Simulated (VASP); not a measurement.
# TiAl (P1) in VASP: a series of runs, part 2 of 2

VASP 6.6.1. The steps go on from the part before.

## (4) Single point, PBEsol

This run uses another cell than the first one, of 13.21 Å³/atom.

INCAR

```
PREC     = Accurate       # precision mode
ENCUT    = 500            # plane-wave cutoff, eV
EDIFF    = 1E-6           # SCF threshold, eV
ISMEAR   = -1             # smearing method
SIGMA    = 0.05           # smearing width, eV
LREAL    = False          # projectors in reciprocal space
LASPH    = True           # aspherical terms in the spheres
NELM     = 120            # most SCF steps
ALGO     = Normal         # electronic algorithm
ISIF     = 2              # what is computed and relaxed
LWAVE    = False          # write WAVECAR
LCHARG   = False          # write CHGCAR
GGA      = PS             # functional
NBANDS   = 14             # bands
GGA_COMPAT= False
```

KPOINTS

```
regular mesh
0
Gamma
  5 5 5
```

POSCAR

```
TiAl
1.0
    3.0714800000     -0.0055900000      0.0199900000
   -0.0055900000      2.9213700000     -0.0234200000
    0.0199900000     -0.0234200000      2.9452800000
Ti Al
1 1
Direct
    0.5546769733      0.5132483595      0.5025664101
    0.9863400000      0.9983500000      0.9785000000
```

On the command line:

```console
$ cat potpaw_PBE.64/Ti_sv/POTCAR potpaw_PBE.64/Al/POTCAR > POTCAR
$ mpirun -np 1 vasp_std > vasp.out
```

Wall time 12 s (1 thread of Intel Xeon 8481C, shared host); peak memory 0.15 GiB.

Results (log left out):

| Quantity | Value |
| --- | --- |
| Free energy | -12.2859 eV |
| Pressure | 32.9 GPa |
| Largest force | 2.522 eV/Å |
| Band gap on the k mesh | zero (an odd number of electrons rules out a gap without spin polarisation) |

Forces in eV/Å, atoms in the order of the input:
```
Ti  -2.332 -0.571 -0.772
Al   2.332  0.571  0.772
```

Stress tensor (GPa, compression positive):
```
30.30  1.82  0.61
 1.82 34.47  2.33
 0.61  2.33 33.82
```

Levels at points of the mesh, in eV from the Fermi level:
| k point | band 5 | band 6 | band 7 | band 8 | band 9 | band 10 |
| --- | --- | --- | --- | --- | --- | --- |
| (0.00, 0.00, 0.00) | -9.92 | -1.96 | -1.81 | 2.21 | 2.34 | 2.53 |

Caveat: the k points lie up to 0.43 Å⁻¹ apart, too coarse for converged energies and pressures of a metal; the PAW data sets were made with another functional, which shifts forces and pressure a little.

## (5) Single point, PBEsol

This run uses another cell than the first one, of 13.21 Å³/atom.

INCAR

```
SYSTEM = TiAl
PREC = Accurate ; ENCUT = 500
EDIFF = 1E-6 ; ISMEAR = -1
SIGMA = 0.05 ; LREAL = .FALSE.
LASPH = .TRUE. ; NELM = 120
ALGO = Normal ; ISIF = 2
LWAVE = .FALSE. ; LCHARG = .FALSE.
GGA = PS ; NBANDS = 14
GGA_COMPAT = .FALSE.
```

KPOINTS

```
regular mesh
0
G
  5 5 5
  0 0 0
```

Edit POSCAR of step 4 so:

```diff
@@ -8,3 +8,3 @@
 Direct
-    0.5546769733      0.5132483595      0.5025664101
+    0.5546830267      0.5166716405      0.5025935899
     0.9863400000      0.9983500000      0.9785000000
```

Potentials or basis: VASP PAW PBE potentials, release 64 (Ti_sv, Al).

On the command line:

```console
$ cat potpaw_PBE.64/Ti_sv/POTCAR potpaw_PBE.64/Al/POTCAR > POTCAR
$ mpirun -np 1 vasp_std > vasp.out
```

OUTCAR:

```text
SYSTEM = TiAl
   PREC = Accurate
   ENCUT = 500
   EDIFF = 1E-6
   ISMEAR = -1
   LREAL = .FALSE.
   LASPH = .TRUE.
   NELM = 120
   ISIF = 2
   GGA = PS

 ion  position               nearest neighbor table
   1  0.555  0.517  0.503-   2 2.38   2 2.47   2 2.48   2 2.51   2 2.62   2 2.70   2 2.75   2 2.77

   2  0.986  0.998  0.978-   1 2.38   1 2.47   1 2.48   1 2.51   1 2.62   1 2.70   1 2.75   1 2.77

  LATTYP: Found a triclinic cell.
 ALAT       =     2.9214692231
 B/A-ratio  =     1.4482481644
 C/A-ratio  =     1.0082053660
 COS(alpha) =     0.0013723693
[... 592 lines left out ...]
     10      12.4611      0.00000
     11      14.8338      0.00000
     12      17.7497      0.00000
     13      19.1464      0.00000
     14      20.9024      0.00000

 [... further k-points ...]
[... 5 lines left out ...]
  --------------------------------------------------------------------------------------
  -------------------------------------------------------------------------------------
  Total        5.0149725      5.6852111      5.5934095      0.3540402      0.4004878      0.1032312
  in kB      304.0651083    344.7026543    339.1365936     21.4659744     24.2821611      6.2590566
  external PRESSURE =     329.3014521 kB  Pullay stress =       0.0000000 kB

 VOLUME and BASIS-vectors are now :
 -----------------------------------------------------------------------------
  energy-cutoff  :      500.00
  volume of cell :       26.42
      direct lattice vectors                 reciprocal lattice vectors
     3.071480000 -0.005590000  0.019990000     0.325591396  0.000605337 -0.002205018
    -0.005590000  2.921370000 -0.023420000     0.000605337  0.342328099  0.002717984
     0.019990000 -0.023420000  2.945280000    -0.002205018  0.002717984  0.339562871

 POSITION                                       TOTAL-FORCE (eV/Angst)
 -----------------------------------------------------------------------------------
      1.71086      1.49452      1.47927        -2.337615     -0.688472     -0.779165
      3.04350      2.88812      2.87829         2.337615      0.688472      0.779165
 -----------------------------------------------------------------------------------
    total drift:                                0.000234      0.000136      0.000126

  FREE ENERGIE OF THE ION-ELECTRON SYSTEM (eV)
  ---------------------------------------------------
  free  energy   TOTEN  =       -12.2796550558 eV

  energy  without entropy=      -12.2579165986  energy(sigma->0) =      -12.26878583
```

It took 8.3 s on 1 thread of Intel Xeon 8481C, shared host; peak memory 0.15 GiB.

What came out:

```
Free energy            : -12.2797 eV
Pressure               : 32.9 GPa
Largest force          : 2.558 eV/Å
Band gap on the k mesh : zero (an odd number of electrons rules out a gap without spin polarisation)
```

Forces in eV/Å, atoms in the order of the input:
```
Ti  -2.338 -0.688 -0.779
Al   2.338  0.688  0.779
```

Levels at points of the mesh, in eV from the Fermi level:
| k point | band 5 | band 6 | band 7 | band 8 | band 9 | band 10 |
| --- | --- | --- | --- | --- | --- | --- |
| (0.00, 0.00, 0.00) | -9.92 | -1.96 | -1.81 | 2.21 | 2.34 | 2.53 |

Caveat: the k points lie up to 0.43 Å⁻¹ apart, too coarse for converged energies and pressures of a metal; the PAW data sets were made with another functional, which shifts forces and pressure a little.

## (6) The runs side by side

```csv
cell,gap on the mesh (eV),pressure (GPa),largest force (eV/Å)
"a = 3.066, b = 2.917, c = 2.941 Å, angles 90.9, 89.2, 90.2°, 2 atoms, atomic positions A",none,34.1,2.57
"a = 3.077, b = 2.926, c = 2.950 Å, angles 90.9, 89.2, 90.2°, 2 atoms, atomic positions A",none,31.8,2.51
"a = 3.072, b = 2.921, c = 2.945 Å, angles 90.9, 89.2, 90.2°, 2 atoms, atomic positions B",none,32.9,2.52
"a = 3.072, b = 2.921, c = 2.945 Å, angles 90.9, 89.2, 90.2°, 2 atoms, atomic positions C",none,32.9,2.56
```

Alike in all rows: task single point; level PBEsol; potentials or basis VASP PAW PBE potentials, release 64 (Ti_sv, Al); no spin polarisation; k mesh 5 × 5 × 5; cutoff (eV) 500; smearing fermi-dirac 0.05 eV.

Caveats: all runs use coarse meshes; the PAW data sets were made with another functional, which shifts forces and pressure a little.

Total energies depend on the potentials used, so only differences within one code and one set of settings carry meaning.
